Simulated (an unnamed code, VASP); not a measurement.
# Co in VASP and in the unnamed code

File POSCAR:

```
Co
1.0
    2.4271453599      0.0000000000      0.0000000000
   -1.2135726799      2.1019695403      0.0000000000
    0.0000000000      0.0000000000      3.9126468420
Co
2
Direct
    0.3333333333      0.6666666667      0.2500000000
    0.6666666667      0.3333333333      0.7500000000
```

The input INCAR.step1:

```
ALGO = Normal
EDIFF = 1E-4
ENCUT = 520
GGA = PE
ISMEAR = -1
LASPH = T
LCHARG = F
LREAL = F
LWAVE = T
NBANDS = 16
NELM = 100
PREC = Accurate
SIGMA = 0.1
```

File INCAR.step2:

```
ALGO = Normal
EDIFF = 1E-7
ENCUT = 520
ISIF = 2
ISMEAR = -1
ISTART = 1
LASPH = T
LCHARG = F
LMIXTAU = T
LREAL = F
LWAVE = F
METAGGA = R2SCAN
NBANDS = 16
NELM = 100
PREC = Accurate
SIGMA = 0.1
```

Contents of KPOINTS:

```
k-points
0
Gamma
  15 15 8
```

Input for the unnamed code:

```yaml
crystal:
  lattice:
    - [2.4271453599, 0.0, 0.0]
    - [-1.2135726799, 2.1019695403, 0.0]
    - [0.0, 0.0, 3.912646842]
  atoms:
    - { symbol: Co, position: [0.3333333333, 0.6666666667, 0.25] }
    - { symbol: Co, position: [0.6666666667, 0.3333333333, 0.75] }
hamiltonian:
  xc: r2scan
  pseudopotentials:
    kind: paw
    paw:
      Co: "pseudopotentials/Co.paw"
basis:
  ecutwfc: 600
  fft_grid_basis: typed
kpoints:
  mp_grid: { grid: [15, 15, 8], shift: [0, 0, 0] }
magnetization:
  spin_polarized: false
scf:
  occupations: { method: fermi_dirac, width: 0.1 }
  lower_state_search: "off"
output:
  stress: true
```

Alike in both runs: task single point; functional r2SCAN; k mesh 15 × 15 × 8; occupations fermi-dirac, width 0.1 eV; no spin polarisation.

|  | VASP | unnamed code |
| --- | --- | --- |
| version | VASP 6.6.1 | unnamed code |
| potentials or method | VASP PAW PBE potentials, release 64 (Co) | plane waves (600 eV) with PAW, scalar-relativistic |
| plane-wave cutoff (eV) | 520 | 600 |
| valence electrons in the cell | 18 | 34 |

The unnamed code gave:

```
pressure (GPa)                                                : -0.1
traceless stress, the component that is largest in VASP (GPa) : -0.02
```

Q: What did VASP give for the same quantities?

A: Pressure (GPa): 0.2; traceless stress, the component that is largest in VASP (GPa): -0.07.

VASP's potentials were made for PBE, not for r2SCAN. The functional is the same, so the differences come from potentials, cutoffs and numerics. VASP's potentials hold 18 valence electrons a cell and the unnamed code's 34, so a difference there can come from the potentials and not from the codes.

Run times:

|  | VASP | unnamed code |
| --- | --- | --- |
| wall time | not given | 2.9 s |
| run on | 1 core | 2 threads |
| processor | Intel Xeon Platinum 8259CL (Skylake/Cascade Lake) | AMD EPYC 9R14 (Zen 4) |
| launch command | `mpirun -np 1 vasp_std > vasp.out` | `dft run input.yaml --threads 2 --pin off --max-ram 5120MiB --backend cpu --events-out ev --progress --plain --runs-dir out` |

Each time is that of a single run on a host shared with other jobs, which can slow it. A run may also have computed things that aren't shown. The unnamed code was a development build. These times show the scale of the cost.
